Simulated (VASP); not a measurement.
Input of a VASP 6.6.1 run:

The input INCAR:

```
PREC     = Accurate       # precision mode
ENCUT    = 600            # plane-wave cutoff, eV
EDIFF    = 1E-6           # SCF threshold, eV
ISMEAR   = 0              # smearing method
SIGMA    = 0.1            # smearing width, eV
LREAL    = False          # projectors in reciprocal space
LASPH    = True           # aspherical terms in the spheres
NELM     = 200            # most SCF steps
ALGO     = Normal         # electronic algorithm
ISIF     = 2              # what is computed and relaxed
LWAVE    = False          # write WAVECAR
LCHARG   = False          # write CHGCAR
ISPIN    = 2              # spin polarisation
MAGMOM   = 0 0 0 0 1 1    # initial moments
LORBIT   = 11             # projections on sites
GGA      = PE             # functional
NBANDS   = 29             # bands
GGA_COMPAT= False
```

KPOINTS

```
regular mesh
0
Gamma
  6 6 2
```

POSCAR

```
CaSi3N2
1.0
    3.7722426500      0.0000000000      0.0000000000
   -1.8861213200      3.2668579600      0.0000000000
    0.0000000000      0.0000000000      7.9232653300
Ca Si N
1 3 2
Direct
    0.0000000000      0.0000000000      0.0000000000
    0.0000000000      0.0000000000      0.5000000000
    0.3333333300      0.6666666700      0.0000000000
    0.3333333300      0.6666666700      0.5000000000
    0.6666666700      0.3333333300      0.2478670000
    0.6666666700      0.3333333300      0.7521330000
```

Potentials or basis: VASP PAW PBE potentials, release 64 (Ca_sv, Si, N).

Run with:

```console
$ cat potpaw_PBE.64/Ca_sv/POTCAR potpaw_PBE.64/Si/POTCAR potpaw_PBE.64/N/POTCAR > POTCAR
$ mpirun -np 1 vasp_std > vasp.out
```

Problem. What does it give for the largest force?

Solution. 1.860 eV/Å.

Problem. What does it give for the site moments?

Solution. Ca -0.01; Si +0.00, -0.01 (each value once); N +0.03 μB.

Forces in eV/Å, atoms in the order of the input:
```
Ca   0.000  0.000  0.000
Si   0.000  0.000  0.000
Si   0.000  0.000  0.000
Si   0.000  0.000  0.000
N    0.000  0.000 -1.860
N    0.000  0.000  1.860
```

Caveat: the k points lie up to 0.40 Å⁻¹ apart; forces of over 1 eV/Å act on the atoms, so gaps and moduli don't describe the material at rest.

Cost: the PBE single point behind this (6 atoms in its input) needed 2.2 min of wall time on one MPI rank of Intel Xeon (Emerald Rapids). The host was shared, so the time is rough.
